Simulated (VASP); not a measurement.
# VCO3 (R-3c) in VASP: density of states with LDA

Aim: the density of states of VCO3 with LDA.

Everything below comes from runs of VASP 6.6.1. Logs are shortened: lines on timing, memory, paths and dates and some standing lists are left out, and cuts for length are marked.

### Step 1. The cell of the first run

Symmetry: R-3c, No. 167, trigonal system. Conventional cell: a = 4.448 Å, b = 4.448 Å, c = 12.766 Å, α = 90.00°, β = 90.00°, γ = 120.00°. Within 2.5 Å of V (site symmetry -3) lie 6 O at 1.91 Å. Within 1.7 Å of C (site symmetry 32) lie 3 O at 1.29 Å. O (site symmetry 2) has 1 C at 1.29 Å within 1.7 Å.

### Step 2. Density of states, LDA

Contents of POSCAR:

```
VCO3
1.0
    2.2237911100      3.8517161600      0.0000000000
   -2.2237911100      3.8517161600      0.0000000000
    0.0000000000     -2.5678107700      4.2552316100
V C O
2 2 6
Direct
    0.0000000000      0.0000000000      0.0000000000
    0.5000000000      0.5000000000      0.5000000000
    0.2500000000      0.2500000000      0.7500000000
    0.7500000000      0.7500000000      0.2500000000
    0.5396000000      0.9604000000      0.7500000000
    0.2500000000      0.5396000000      0.7500000000
    0.9604000000      0.2500000000      0.7500000000
    0.4604000000      0.0396000000      0.2500000000
    0.7500000000      0.4604000000      0.2500000000
    0.0396000000      0.7500000000      0.2500000000
```

Contents of INCAR.step1:

```
  PREC = Accurate
  ENCUT = 520
  EDIFF = 1E-7
  ISMEAR = -1
  SIGMA = 0.1
  LREAL = False
  LASPH = True
  NELM = 100
  ALGO = Normal
  ISIF = 2
  LWAVE = False
  LCHARG = True
  LMAXMIX = 4
  NBANDS = 46
```

Contents of KPOINTS.step1:

```
regular mesh
0
Gamma
  7 7 7
```

Contents of INCAR.step2:

```
  PREC = Accurate
  ENCUT = 520
  EDIFF = 1E-7
  ISMEAR = -5
  SIGMA = 0.1
  LREAL = False
  LASPH = True
  NELM = 100
  ALGO = Normal
  ISIF = 2
  LWAVE = False
  LCHARG = False
  LMAXMIX = 4
  LORBIT = 11
  NEDOS = 2001
  ICHARG = 11
```

Contents of KPOINTS.step2:

```
regular mesh
0
Gamma
  11 11 11
```

Potentials or basis: VASP PAW LDA potentials, release 64 (V_sv, C, O).

Started as:

```bash
$ cat potpaw_LDA.64/V_sv/POTCAR potpaw_LDA.64/C/POTCAR potpaw_LDA.64/O/POTCAR > POTCAR
$ cp INCAR.step1 INCAR
$ cp KPOINTS.step1 KPOINTS
$ mpirun -np 1 vasp_std > vasp.out
$ cp INCAR.step2 INCAR
$ cp KPOINTS.step2 KPOINTS
$ mpirun -np 1 vasp_std > vasp.out
```

OUTCAR:

```text
PREC = Accurate
   ENCUT = 520
   EDIFF = 1E-7
   ISMEAR = -5
   LREAL = False
   LASPH = True
   NELM = 100
   ISIF = 2
   LORBIT = 11
   ICHARG = 11

 ion  position               nearest neighbor table
   1  0.000  0.000  0.000-   7 1.91  10 1.91   8 1.91   5 1.91   9 1.91   6 1.91
   2  0.500  0.500  0.500-   6 1.91   9 1.91   8 1.91   5 1.91   7 1.91  10 1.91
   3  0.250  0.250  0.750-   6 1.29   7 1.29   5 1.29
   4  0.750  0.750  0.250-   9 1.29  10 1.29   8 1.29
   5  0.540  0.960  0.750-   3 1.29   2 1.91   1 1.91
   6  0.250  0.540  0.750-   3 1.29   2 1.91   1 1.91
   7  0.960  0.250  0.750-   3 1.29   1 1.91   2 1.91
   8  0.460  0.040  0.250-   4 1.29   2 1.91   1 1.91
   9  0.750  0.460  0.250-   4 1.29   2 1.91   1 1.91
  10  0.040  0.750  0.250-   4 1.29   1 1.91   2 1.91

  LATTYP: Found a trigonal (rhomboedric) cell.
 ALAT       =     4.9699754533
 COS(alpha) =     0.5995857843

  Lattice vectors:

 A1 = (   2.2237911100,   1.2839053900,   4.2552316100)
 A2 = (  -2.2237911100,   1.2839053900,   4.2552316100)
 A3 = (   0.0000000000,  -2.5678107700,   4.2552316100)

Analysis of symmetry for initial positions (statically):
=====================================================================
 Subroutine PRICEL returns:
 Original cell was already a primitive cell.

 Routine SETGRP: Setting up the symmetry group for a
 trigonal (rhombohedral) supercell.

 Subroutine GETGRP returns: Found 12 space group operations
 (whereof  6 operations were pure point group operations)
 out of a pool of 12 trial point group operations.

The static configuration has the point symmetry S_6 .
 The point group associated with its full space group is D_3d.

Analysis of symmetry for dynamics (positions and initial velocities):
=====================================================================
 Subroutine PRICEL returns:
 Original cell was already a primitive cell.

 Routine SETGRP: Setting up the symmetry group for a
 trigonal (rhombohedral) supercell.

 Subroutine GETGRP returns: Found 12 space group operations
 (whereof  6 operations were pure point group operations)
 out of a pool of 12 trial point group operations.

The dynamic configuration has the point symmetry S_6 .
 The point group associated with its full space group is D_3d.
[... 129 lines left out ...]
   NUPDOWN=      -1.0000    fix difference up-down
   EMIN   =  10.00;   EMAX   =-10.00  energy-range for DOS
   EFERMI =   0.00;   METHOD = LEGACY
   ISMEAR =    -5;   SIGMA  =   0.10  broadening in eV -4-tet -1-fermi 0-gaus
   EFERMI_NEDOS =   21; number of points for ismear=-14 and -15
   IALGO  =     38    algorithm
   IMIX   =      4    mixing-type and parameters
     AMIX     =   0.40;   BMIX     =  1.00
     AMIX_MAG =   1.60;   BMIX_MAG =  1.00
  volume/ion in A,a.u.               =       7.29        49.19
  Fermi-wavevector in a.u.,A,eV,Ry     =   1.615128  3.052150 35.492693  2.608639
  Thomas-Fermi vector in A             =   2.709926
   LORBIT       =     11    0 simple, 1 ext, 2 COOP (PROOUT), +10 PAW based schemes
   GGA     = CA    functional components
   LHFCALC =     F    Hartree Fock is set to
   AEXX    =    0.0000 exact exchange contribution
   IVDW    =     0    specifies the selected vdW correction
   LEPSILON=     F    determine dielectric tensor
   LRPA    =     F    only Hartree local field effects (RPA)
 non-spin polarized calculation
 Fermi weights with tetrahedron method with Bloechl corrections
  energy-cutoff  :      520.00
  volume of cell :       72.90
 maximum number of plane-waves:      1983
 NGX is ok and might be reduce to    36

 number of electron      69.9999996 magnetization

 Free energy of the ion-electron system (eV)
  ---------------------------------------------------
  ext. energy  EPLUGINS =         0.00000000
  ---------------------------------------------------
  free energy    TOTEN  =       -87.05809342 eV

  energy without entropy =      -87.05809342  energy(sigma->0) =      -87.05809342

 E-fermi :  10.3622     XC(G=0): -13.4208

 val. band max:       10.3894554636   @ k =  -0.3636   0.0000   0.1818
 cond. band min:      10.3507803267   @ k =   0.3636   0.2727   0.0000
 fundamental gap:     -0.0386751369
 Fermi energy:        10.3621549359

 k-point     1 :       0.0000    0.0000    0.0000
  band No.  band energies     occupation
      1     -53.7738      2.00000
      2     -53.7544      2.00000
      3     -28.4218      2.00000
      4     -28.2779      2.00000
      5     -28.2108      2.00000
      6     -28.2108      2.00000
[... 1069 lines left out ...]
     41      13.0689      0.00000
     42      13.6262      0.00000

 [... further k-points ...]
[... 5 lines left out ...]
  --------------------------------------------------------------------------------------
  -------------------------------------------------------------------------------------
  Total       19.4671574     19.4671268     12.4755393      0.0000000      0.0000000      0.0000000
  in kB      427.8698248    427.8691520    274.2006280      0.0000000      0.0000002      0.0000000
  external PRESSURE =     376.6465349 kB  Pullay stress =       0.0000000 kB

 VOLUME and BASIS-vectors are now :
 -----------------------------------------------------------------------------
  energy-cutoff  :      520.00
  volume of cell :       72.90
      direct lattice vectors                 reciprocal lattice vectors
     2.223791110  3.851716160  0.000000000     0.224841262  0.129812265  0.078334945
    -2.223791110  3.851716160  0.000000000    -0.224841262  0.129812265  0.078334945
     0.000000000 -2.567810770  4.255231610     0.000000000  0.000000000  0.235004834

 POSITION                                       TOTAL-FORCE (eV/Angst)
 -----------------------------------------------------------------------------------
      0.00000      0.00000      0.00000         0.000000     -0.000000     -0.000000
      0.00000      2.56781      2.12762         0.000000     -0.000000     -0.000000
      0.00000      0.00000      3.19142         0.000000     -0.000000     -0.000000
      0.00000      5.13562      1.06381         0.000000     -0.000000     -0.000000
     -0.93577      3.85172      3.19142         0.218016     -0.000000     -0.000000
     -0.64401      1.11546      3.19142        -0.109008      0.188807     -0.000000
      1.57978      2.73626      3.19142        -0.109008     -0.188807     -0.000000
      0.93577      1.28391      1.06381        -0.218016     -0.000000     -0.000000
      0.64401      4.02016      1.06381         0.109008     -0.188807      0.000000
     -1.57978      2.39936      1.06381         0.109008      0.188807     -0.000000
 -----------------------------------------------------------------------------------
    total drift:                                0.000000     -0.000000      0.000000

  FREE ENERGIE OF THE ION-ELECTRON SYSTEM (eV)
  ---------------------------------------------------
  free  energy   TOTEN  =       -87.0580934184 eV

  energy  without entropy=      -87.0580934184  energy(sigma->0) =      -87.05809342

 total charge

# of ion       s       p       d       tot
------------------------------------------
    1        2.258   6.316   3.330  11.905
    2        2.258   6.316   3.330  11.905
    3        0.835   1.809   0.000   2.644
    4        0.835   1.809   0.000   2.644
    5        1.557   3.666   0.000   5.223
    6        1.557   3.666   0.000   5.223
    7        1.557   3.666   0.000   5.223
    8        1.557   3.666   0.000   5.223
    9        1.557   3.666   0.000   5.223
   10        1.557   3.666   0.000   5.223
--------------------------------------------------
tot         15.527  38.245   6.661  60.433
```

OSZICAR.step1:

```text
N       E                     dE             d eps       ncg     rms          rms(c)
DAV:   1     0.835867578184E+03    0.83587E+03   -0.38677E+04  4048   0.168E+03
DAV:   2    -0.269615879615E+02   -0.86283E+03   -0.81935E+03  4348   0.507E+02
DAV:   3    -0.968352224736E+02   -0.69874E+02   -0.67976E+02  4708   0.157E+02
DAV:   4    -0.984731947268E+02   -0.16380E+01   -0.16228E+01  4596   0.228E+01
DAV:   5    -0.985191930196E+02   -0.45998E-01   -0.45967E-01  4808   0.333E+00    0.494E+01
DAV:   6    -0.980338165642E+02    0.48538E+00   -0.23785E+02  5082   0.739E+01    0.254E+01
DAV:   7    -0.873884060703E+02    0.10645E+02   -0.46414E+01  4360   0.638E+01    0.222E+01
DAV:   8    -0.875520895846E+02   -0.16368E+00   -0.44077E+00  4756   0.854E+00    0.107E+01
DAV:   9    -0.872370269804E+02    0.31506E+00   -0.32733E+00  4968   0.805E+00    0.266E+00
DAV:  10    -0.872118954650E+02    0.25132E-01   -0.13417E-01  4336   0.190E+00    0.695E-01
DAV:  11    -0.872093892636E+02    0.25062E-02   -0.85932E-03  4818   0.431E-01    0.156E-01
DAV:  12    -0.872091413329E+02    0.24793E-03   -0.11140E-03  4552   0.132E-01    0.612E-02
DAV:  13    -0.872091319474E+02    0.93855E-05   -0.98746E-05  5210   0.377E-02    0.311E-02
DAV:  14    -0.872091300114E+02    0.19360E-05   -0.12344E-05  4744   0.206E-02    0.505E-03
DAV:  15    -0.872091297705E+02    0.24089E-06   -0.36937E-06  4794   0.116E-02    0.314E-03
DAV:  16    -0.872091296811E+02    0.89385E-07   -0.33691E-07  3070   0.385E-03
   1 F= -.87209130E+02 E0= -.87069922E+02  d E =-.278415E+00
```

Run time: 7 min. Hardware: 1 thread of Intel Xeon Platinum 8375C at 2.90GHz (Ice Lake), shared host; peak memory 0.44 GiB.

What came out:

```
Valence electrons inside the program's atomic spheres : V 11.90; C 2.64; O 5.22
```

Caveat: the run has no spin polarisation; semilocal functionals often make such compounds metallic where correlation or magnetic order opens a gap, which also shifts bond lengths; tetrahedron occupations give inexact forces and stress in metals.
